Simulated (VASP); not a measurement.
# As in VASP: single point with PBE+D3(BJ)

Aim: the single point of As with PBE+D3(BJ).

Program: VASP 6.6.1. These are calculated values, not measurements. Logs are shortened: lines on timing, memory, paths and dates and some standing lists are left out, and cuts for length are marked.

**1. The cell of the first run**

The cell holds a slab with vacuum, 2 atoms: a = 3.594 Å, b = 3.594 Å, c = 22.480 Å, α = 90.00°, β = 90.00°, γ = 120.00°.

**2. Single point, PBE+D3(BJ)**

INCAR

```
  PREC = Accurate
  ENCUT = 400
  EDIFF = 1E-6
  ISMEAR = 0
  SIGMA = 0.04
  LREAL = F
  LASPH = T
  NELM = 120
  ALGO = Normal
  ISIF = 2
  LWAVE = F
  LCHARG = F
  LDIPOL = T
  IDIPOL = 3
  DIPOL = 0.5 0.5 0.632
  GGA = PE
  IVDW = 12
  NBANDS = 12
  GGA_COMPAT = F
  NELMDL = -8
```

KPOINTS

```
Automatic mesh
0
Gamma
  12 12 1
```

POSCAR

```
As
1.0
    3.5943749694      0.0000000000      0.0000000000
   -1.7971874847      3.1128200342      0.0000000000
    0.0000000000      0.0000000000     22.4800000000
As
2
Direct
    0.0000000000      0.0000000000      0.6012293514
    0.3333333333      0.6666666667      0.6630035658
```

Potentials or basis: VASP PAW PBE potentials, release 64 (As).

On the command line:

```sh
$ cat potpaw_PBE.64/As/POTCAR > POTCAR
$ mpirun -np 1 vasp_std > vasp.out
```

OUTCAR:

```text
PREC = Accurate
   ENCUT = 400
   EDIFF = 1E-6
   ISMEAR = 0
   LREAL = F
   LASPH = T
   NELM = 120
   ISIF = 2
   GGA = PE
   IVDW = 12
   NELMDL = -8
 IVDW          = 12

 ion  position               nearest neighbor table
   1  0.000  0.000  0.601-   2 2.50   2 2.50   2 2.50
   2  0.333  0.667  0.663-   1 2.50   1 2.50   1 2.50

  LATTYP: Found a hexagonal cell.
 ALAT       =     3.5943749694
 C/A-ratio  =     6.2542167112

  Lattice vectors:

 A1 = (   3.5943749694,   0.0000000000,   0.0000000000)
 A2 = (  -1.7971874847,   3.1128200342,   0.0000000000)
 A3 = (   0.0000000000,   0.0000000000,  22.4800000000)

Analysis of symmetry for initial positions (statically):
=====================================================================
 Subroutine PRICEL returns:
 Original cell was already a primitive cell.

 Routine SETGRP: Setting up the symmetry group for a
 hexagonal supercell.

 Subroutine GETGRP returns: Found 12 space group operations
 (whereof  6 operations were pure point group operations)
 out of a pool of 24 trial point group operations.

The static configuration has the point symmetry C_3v.
 The point group associated with its full space group is D_3d.

Analysis of symmetry for dynamics (positions and initial velocities):
=====================================================================
 Subroutine PRICEL returns:
 Original cell was already a primitive cell.

 Routine SETGRP: Setting up the symmetry group for a
 hexagonal supercell.

 Subroutine GETGRP returns: Found 12 space group operations
 (whereof  6 operations were pure point group operations)
 out of a pool of 24 trial point group operations.

The dynamic configuration has the point symmetry C_3v.
 The point group associated with its full space group is D_3d.

 Subroutine INISYM returns: Found 12 space group operations
 (whereof  6 operations are pure point group operations),
 and found     1 'primitive' translations

----------------------------------------------------------------------------------------

                                     Primitive cell

  volume of cell :     251.5207

  direct lattice vectors                    reciprocal lattice vectors
     3.594374969  0.000000000  0.000000000     0.278212487  0.160626054  0.000000000
    -1.797187485  3.112820034  0.000000000     0.000000000  0.321252109  0.000000000
     0.000000000  0.000000000 22.480000000     0.000000000  0.000000000  0.044483986

  length of vectors
     3.594374969  3.594374969 22.480000000     0.321252109  0.321252109  0.044483986

  position of ions in fractional coordinates (direct lattice)
     0.000000000  0.000000000  0.601229351
     0.333333333  0.666666667  0.663003566

  ion indices of the primitive-cell ions
   primitive index   ion index
                 1           1
                 2           2

----------------------------------------------------------------------------------------

 KPOINTS: Automatic mesh

Automatic generation of k-mesh.
 Grid dimensions read from file:
 generate k-points for:   12   12    1

 Generating k-lattice:

  Cartesian coordinates                     Fractional coordinates (reciprocal lattice)
     0.023184374  0.013385505  0.000000000     0.083333333 -0.000000000  0.000000000
     0.000000000  0.026771009  0.000000000     0.000000000  0.083333333  0.000000000
     0.000000000  0.000000000  0.044483986     0.000000000  0.000000000  1.000000000

  Length of vectors
     0.026771009  0.026771009  0.044483986

  Shift w.r.t. Gamma in fractional coordinates (k-lattice)
     0.000000000  0.000000000  0.000000000

 Subroutine IBZKPT returns following result:
 ===========================================

 Found     19 irreducible k-points:

 Following reciprocal coordinates:
            Coordinates               Weight
  0.000000  0.000000  0.000000      1.000000
  0.083333  0.000000  0.000000      6.000000
  0.166667  0.000000  0.000000      6.000000
  0.250000  0.000000  0.000000      6.000000
  0.333333  0.000000  0.000000      6.000000
  0.416667 -0.000000  0.000000      6.000000
[... 11 lines left out ...]
  0.333333  0.250000  0.000000     12.000000
  0.333333  0.333333  0.000000      2.000000
   k-points           NKPTS =     19   k-points in BZ     NKDIM =     19   number of bands    NBANDS=     12
   number of dos      NEDOS =    301   number of ions     NIONS =      2
   total plane-waves  NPLWV =  86400
   dimension x,y,z NGX =    24 NGY =   24 NGZ =  150
   dimension x,y,z NGXF=    48 NGYF=   48 NGZF=  300
   ions per type =               2
   NGX,Y,Z   is equivalent  to a cutoff of  11.10, 11.10, 11.09 a.u.
   NGXF,Y,Z  is equivalent  to a cutoff of  22.20, 22.20, 22.19 a.u.
 SYSTEM =  unknown system
   PREC   = accura    normal or accurate (medium, high low for compatibility)
   ISTART =      0    job   : 0-new  1-cont  2-samecut
   ICHARG =      2    charge: 1-file 2-atom 10-const
   ISPIN  =      1    spin polarized calculation?
   LNONCOLLINEAR =      F non collinear calculations
   LSORBIT =      F    spin-orbit coupling
   LASPH  =      T    aspherical Exc in radial PAW
   ENCUT  =  400.0 eV  29.40 Ry    5.42 a.u.   5.86  5.86 36.66*2*pi/ulx,y,z
   NELM   =    120;   NELMIN=  2; NELMDL= -8     # of ELM steps
   EDIFF  = 0.1E-05   stopping-criterion for ELM
   LREAL  =      F    real-space projection
   EDIFFG = 0.1E-04   stopping-criterion for IOM
   NSW    =      0    number of steps for IOM
   IBRION =     -1    ionic relax: 0-MD 1-quasi-New 2-CG
   NFREE  =      0    steps in history (QN), initial steepest desc. (CG)
   ISIF   =      2    stress and relaxation
   ISYM   =      2    0-nonsym 1-usesym 2-fastsym
   POTIM  = 0.5000    time-step for ionic-motion
   TEBEG  =    0.0;   TEEND  =   0.0 temperature during run
   PSTRESS=    0.0 pullay stress
   NELECT =      10.0000    total number of electrons
   NUPDOWN=      -1.0000    fix difference up-down
   EMIN   =  10.00;   EMAX   =-10.00  energy-range for DOS
   EFERMI =   0.00;   METHOD = LEGACY
   ISMEAR =     0;   SIGMA  =   0.04  broadening in eV -4-tet -1-fermi 0-gaus
   EFERMI_NEDOS =   21; number of points for ismear=-14 and -15
   IALGO  =     38    algorithm
   IMIX   =      4    mixing-type and parameters
     AMIX     =   0.40;   BMIX     =  1.00
     AMIX_MAG =   1.60;   BMIX_MAG =  1.00
  volume/ion in A,a.u.               =     125.76       848.67
  Fermi-wavevector in a.u.,A,eV,Ry     =   0.558749  1.055883  4.247748  0.312201
  Thomas-Fermi vector in A             =   1.593905
   LORBIT       =      0    0 simple, 1 ext, 2 COOP (PROOUT), +10 PAW based schemes
   GGA     = PE    functional components
   LHFCALC =     F    Hartree Fock is set to
   AEXX    =    0.0000 exact exchange contribution
   IVDW    =    12    specifies the selected vdW correction
   LEPSILON=     F    determine dielectric tensor
   LRPA    =     F    only Hartree local field effects (RPA)
 non-spin polarized calculation
 Gauss-broadening in eV      SIGMA  =   0.04
  energy-cutoff  :      400.00
  volume of cell :      251.52
 maximum number of plane-waves:      4600
 NGX is ok and might be reduce to    24

 number of electron      10.0000000 magnetization

 dipolmoment           0.000000      0.000000     -0.000000 electrons x Angstroem

 number of electron       9.9999998 magnetization

 dipolmoment           0.000000      0.000000      0.000001 electrons x Angstroem

 Free energy of the ion-electron system (eV)
  ---------------------------------------------------
  ext. energy  EPLUGINS =         0.00000000
  ---------------------------------------------------
  free energy    TOTEN  =        -9.33185620 eV

  energy without entropy =       -9.33185620  energy(sigma->0) =       -9.33185620

 E-fermi :  -3.4642     XC(G=0):  -2.3351

 val. band max:       -3.6986962598   @ k =   0.0000   0.0000   0.0000
 cond. band min:      -2.0701018839   @ k =   0.3333   0.0000   0.0000
 fundamental gap:      1.6285943759
 Fermi energy:        -3.4642344216

 k-point     1 :       0.0000    0.0000    0.0000
  band No.  band energies     occupation
      1     -17.2304      2.00000
      2     -10.8477      2.00000
      3      -4.2366      2.00000
      4      -3.6987      2.00000
      5      -3.6987      2.00000
      6      -1.7188      0.00000
      7      -0.1696      0.00000
      8      -0.1696      0.00000
      9       1.1640      0.00000
     10       1.3985      0.00000
     11       1.9964      0.00000
     12       2.4300      0.00000

 k-point     2 :       0.0833    0.0000    0.0000
  band No.  band energies     occupation
      1     -17.1374      2.00000
      2     -10.8341      2.00000
      3      -4.5977      2.00000
      4      -4.1912      2.00000
      5      -3.9073      2.00000
      6      -1.0969      0.00000
      7      -0.2760      0.00000
      8       0.0452      0.00000
      9       1.2963      0.00000
     10       1.5094      0.00000
     11       2.1034      0.00000
     12       2.5412      0.00000

 k-point     3 :       0.1667    0.0000    0.0000
  band No.  band energies     occupation
      1     -16.8612      2.00000
      2     -10.8421      2.00000
      3      -5.9274      2.00000
      4      -4.3695      2.00000
      5      -4.0929      2.00000
      6      -1.4192      0.00000
      7       0.4222      0.00000
      8       0.4681      0.00000
      9       1.6295      0.00000
     10       1.8507      0.00000
     11       2.4150      0.00000
     12       2.8578      0.00000
[... 211 lines left out ...]
 k-point    18 :       0.3333    0.2500    0.0000
  band No.  band energies     occupation
      1     -14.2853      2.00000
      2     -13.0514      2.00000
      3      -7.8664      2.00000
      4      -6.1528      2.00000
      5      -5.2340      2.00000
      6      -1.4275      0.00000
      7       0.4357      0.00000
      8       1.0189      0.00000
      9       4.0576      0.00000
     10       4.6810      0.00000
     11       4.8965      0.00000
     12       5.3724      0.00000

 k-point    19 :       0.3333    0.3333    0.0000
  band No.  band energies     occupation
      1     -13.6526      2.00000
      2     -13.6526      2.00000
      3      -8.1001      2.00000
      4      -5.6736      2.00000
      5      -5.6736      2.00000
      6      -1.6741      0.00000
      7       0.9188      0.00000
      8       0.9188      0.00000
      9       4.4037      0.00000
     10       5.2468      0.00000
     11       5.2469      0.00000
     12       6.0273      0.00000

------------------------ aborting loop because EDIFF is reached ----------------------------------------

 vacuum level on the upper side and lower side of the slab       (xc-potential included)        -0.008        -0.008

 Edisp (eV)   -0.41843

 E8    (eV) :    -0.1899

  FORCE on cell =-STRESS in cart. coord.  units (eV):
  Direction    XX          YY          ZZ          XY          YZ          ZX
  --------------------------------------------------------------------------------------
  -------------------------------------------------------------------------------------
  Total      -0.19734    -0.19734     0.17074     0.00000     0.00000     0.00000
  in kB      -1.25706    -1.25706     1.08762     0.00000     0.00000     0.00000
  external pressure =       -0.48 kB  Pullay stress =        0.00 kB

 VOLUME and BASIS-vectors are now :
 -----------------------------------------------------------------------------
  energy-cutoff  :      400.00
  volume of cell :      251.52
      direct lattice vectors                 reciprocal lattice vectors
     3.594374969  0.000000000  0.000000000     0.278212487  0.160626054  0.000000000
    -1.797187485  3.112820034  0.000000000     0.000000000  0.321252109  0.000000000
     0.000000000  0.000000000 22.480000000     0.000000000  0.000000000  0.044483986

 POSITION                                       TOTAL-FORCE (eV/Angst)
 -----------------------------------------------------------------------------------
      0.00000      0.00000     13.51564        -0.000000      0.000000     -0.128764
     -0.00000      2.07521     14.90432         0.000000     -0.000000      0.128764
 -----------------------------------------------------------------------------------
    total drift:                                0.000000     -0.000000      0.000010

  FREE ENERGIE OF THE ION-ELECTRON SYSTEM (eV)
  ---------------------------------------------------
  free  energy   TOTEN  =        -9.7502882617 eV

  energy  without entropy=       -9.7502882617  energy(sigma->0) =       -9.75028826

 vacuum level on the upper side and lower side of the slab         1.668         1.669
```

It took 50 s on 1 thread of Intel Xeon 8481C, shared host; peak memory 0.28 GiB.

What came out:

```
Free energy                : -9.7503 eV
Largest force              : 0.129 eV/Å
Band gap on the k mesh     : 1.63 eV (least direct gap 1.98 eV)
Dispersion energy per atom : -0.209 eV
```

Forces on the atoms (eV/Å):
```
As   0.000  0.000 -0.129
As   0.000  0.000  0.129
```

Levels at points of the mesh, in eV from the valence-band top:
```tsv
k point	band 1	band 2	band 3	band 4	band 5	band 6	band 7	band 8	band 9	band 10
(0.00, 0.00, 0.00)	-13.53	-7.15	-0.54	0.00	0.00	1.98	3.53	3.53	4.86	5.10
(0.50, 0.00, 0.00)	-11.08	-9.12	-3.40	-1.89	-1.56	1.98	3.18	4.57	6.30	8.32
```
